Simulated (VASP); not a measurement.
Input of a VASP 6.6.1 run:

Contents of INCAR:

```
  PREC = Accurate
  ENCUT = 520
  EDIFF = 1E-6
  ISMEAR = 0
  SIGMA = 0.1
  LREAL = False
  LASPH = True
  NELM = 120
  ALGO = Normal
  ISIF = 2
  LWAVE = False
  LCHARG = False
  LDIPOL = True
  IDIPOL = 3
  DIPOL = 0.5 0.5 0.500
  GGA = PE
  NBANDS = 21
  GGA_COMPAT = False
  NELMDL = -8
```

The input KPOINTS:

```
regular mesh
0
Gamma
  6 6 1
```

The input POSCAR:

```
Ta2O
1.0
    2.9159885600      0.0000000000      0.0000000000
   -1.4579942800      2.5253198300      0.0000000000
    0.0000000000      0.0000000000     17.0000000000
Ta O
2 1
Direct
    0.0000000000      0.0000000000      0.5796800000
    0.0000000000      0.0000000000      0.4203200000
    0.6666666700      0.3333333300      0.5000000000
```

Potentials or basis: VASP PAW PBE potentials, release 64 (Ta_pv, O).

The run is started by

```console
$ cat potpaw_PBE.64/Ta_pv/POTCAR potpaw_PBE.64/O/POTCAR > POTCAR
$ mpirun -np 1 vasp_std > vasp.out
```

Q: What does it give for the band gap on the k mesh?

A: Zero (bands 14 and 15 overlap by 0.64 eV).

Q: Estimate the largest force.

A: 3.443 eV/Å.

Forces on the atoms (eV/Å):
```
Ta   0.000  0.000  3.443
Ta   0.000  0.000 -3.443
O    0.000  0.000  0.000
```

Caveat: the k points lie up to 0.41 Å⁻¹ apart, too coarse for converged energies and pressures of a metal; spin-orbit coupling is left out, which moves the levels of the heavy elements.

Cost: the PBE single point behind this (3 atoms in its input) took 35 s on one MPI rank of Intel Xeon (Emerald Rapids). The host was shared with other jobs, which can slow a run.
